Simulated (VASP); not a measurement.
Input of a VASP 6.6.1 run:

INCAR

```
  PREC = Accurate
  ENCUT = 600
  EDIFF = 1E-6
  ISMEAR = 0
  SIGMA = 0.01
  LREAL = False
  LASPH = True
  NELM = 120
  ALGO = Normal
  ISIF = 2
  LWAVE = False
  LCHARG = False
  GGA = CA
  NBANDS = 11
  GGA_COMPAT = False
```

File KPOINTS:

```
Automatic mesh
0
Gamma
  8 8 8
```

Contents of POSCAR:

```
AlN
1.0
    0.0000000000      2.1711430940      2.1711430940
    2.1711430940      0.0000000000      2.1711430940
    2.1711430940      2.1711430940      0.0000000000
Al N
1 1
Direct
    0.0000000000      0.0000000000      0.0000000000
    0.2500000000      0.2500000000      0.2500000000
```

Potentials or basis: VASP PAW LDA potentials, release 64 (Al, N).

The run is started by

```sh
$ cat potpaw_LDA.64/Al/POTCAR potpaw_LDA.64/N/POTCAR > POTCAR
$ mpirun -np 1 vasp_std > vasp.out
```

Q: What does it give for the pressure?

A: 0.5 GPa.

Q: What does it give for the band gap on the k mesh?

A: 3.23 eV (least direct gap 4.39 eV).

A k mesh can miss the band edges.

Timing: the LDA single point behind this (2 atoms in its input) needed 9.6 s of wall time on one MPI rank of Intel Xeon 8481C. The host was shared, so the time is rough.
